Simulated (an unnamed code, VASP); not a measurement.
**SnGe5: VASP beside the unnamed code**

```
Sn Ge
1.0
     3.40126    0.00000    0.00000
     0.00000    3.40126    0.00000
     0.00000    0.00000   10.67187
Sn Ge
1 5
Direct
  0.50000 0.50000 0.50000
  0.00000 0.00000 0.69628
  0.50000 0.50000 0.83940
  0.00000 0.00000 0.00000
  0.50000 0.50000 0.16060
  0.00000 0.00000 0.30372
```

Alike in both runs: functional PBE; k mesh 12 × 12 × 4; occupations gaussian, width 0.1 eV; no spin polarisation.

The unnamed code relaxed the structure, and its values are those at the end. VASP's run is a single point on that final structure, the one shown.

```csv
,VASP,unnamed code
version,VASP 6.6.1,unnamed code
potentials or method,"VASP PAW PBE potentials, release 64 (Sn_d, Ge_d)","scalar-relativistic, plane waves, PAW"
plane-wave cutoff (eV),520,420
valence electrons in the cell,84,84
```

|  | VASP | unnamed code | unnamed code less VASP |
| --- | --- | --- | --- |
| gap on the k mesh at the Fermi level (eV) | none | none | - |
| pressure (GPa) | 0.0 | 0.0 | +0.02 |
| rms of the force components (eV/Å) | 0.003 | 0.004 | +0.0014 |

A gap of «none» marks a metal or a gap that the smearing closes. With one functional, cell and mesh, what is left measures potentials, basis and numerics.

Time and hardware:

- unnamed code: 81 s of wall time on 1 thread of an Intel Xeon 6975P-C (Granite Rapids), started by `dft run input.yaml --threads 1 --pin off --max-ram 2560MiB --backend cpu --events-out ev --progress --plain --runs-dir out`.

Each run was timed once on a host shared with other jobs, which can slow it. The unnamed code's time covers its whole relaxation, of 5 steps. The unnamed code was a development build.
